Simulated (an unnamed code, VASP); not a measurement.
# CsI in VASP and in the unnamed code

File INCAR:

```
SYSTEM = CsI
PREC     = Accurate       ! precision mode
ENCUT    = 500            ! plane-wave cutoff, eV
EDIFF    = 1E-6           ! SCF threshold, eV
ISMEAR   = 0              ! smearing method
SIGMA    = 0.01           ! smearing width, eV
LREAL    = .FALSE.        ! projectors in reciprocal space
LASPH    = .TRUE.         ! aspherical terms in the spheres
NELM     = 120            ! most SCF steps
ALGO     = Normal         ! electronic algorithm
ISIF     = 2              ! what is computed and relaxed
LWAVE    = .FALSE.        ! write WAVECAR
LCHARG   = .FALSE.        ! write CHGCAR
GGA      = CA             ! functional
NBANDS   = 15             ! bands
GGA_COMPAT= .FALSE.
```

The input KPOINTS:

```
regular mesh
0
G
  6 6 6
  0 0 0
```

File POSCAR:

```
CsI
1.0
    0.0000000000      3.9050812520      3.9050812520
    3.9050812520      0.0000000000      3.9050812520
    3.9050812520      3.9050812520      0.0000000000
Cs I
1 1
Direct
    0.0000000000      0.0000000000      0.0000000000
    0.5000000000      0.5000000000      0.5000000000
```

Input for the unnamed code:

```yaml
crystal:
  lattice:
    - [0.0, 3.905081252, 3.905081252]
    - [3.905081252, 0.0, 3.905081252]
    - [3.905081252, 3.905081252, 0.0]
  atoms:
    - { symbol: Cs, position: [0.0, 0.0, 0.0] }
    - { symbol: I, position: [0.5, 0.5, 0.5] }
kpoints:
  mp_grid: { grid: [6, 6, 6] }
scf:
  occupations: { method: fixed }
hamiltonian:
  xc: lda
  pseudopotentials: { kind: all_electron, lapw: { basis_error: 0.001 } }
output:
  forces: true
  stress: true
  eigenvalues: true
  eigenstates:
    nscf_kmesh: { grid: [12, 12, 12] }
    de_dk: true
    e_range: [-9, 13.53903]
  optics:
    e_range: [0, 25]
    de: 0.2
    sigma: 0.15
    bands: { spectra_wanted_up_to: 25 }
    nscf_kmesh: { grid: [12, 12, 12] }
checkpoint:
  write: ck
  write_wavefunctions: false
```

Alike in both runs: task single point; functional LDA; k mesh 6 × 6 × 6; no spin polarisation.

```csv
,VASP,unnamed code
version,VASP 6.6.1,unnamed code
potentials or method,"VASP PAW LDA potentials, release 64 (Cs_sv, I), cutoff 500 eV","all-electron LAPW, scalar-relativistic"
occupations,"gaussian, width 0.01 eV",fixed
```

```csv
,VASP,unnamed code,unnamed code less VASP
gap on the k mesh at the Fermi level (eV),3.54,3.54,-0.006
pressure (GPa),-1.3,-1.3,-0.02
```

LDA's correlation is that of Perdew and Zunger in VASP and of Perdew and Wang (1992) in the unnamed code. The unnamed code ran all-electron here, and VASP with PAW potentials.

Neither program's run includes spin-orbit coupling.

Time and hardware:

- unnamed code: 71 s of wall time on 1 thread of an Intel Xeon Platinum 8375C (Ice Lake), started by `dft run input.yaml --threads 1 --pin off --max-ram 3072MiB --backend cpu --events-out ev --progress --plain --runs-dir out`.

Each run was timed once on a shared host, so it is rough. A time includes anything else that the run computed. The unnamed code was a development build.
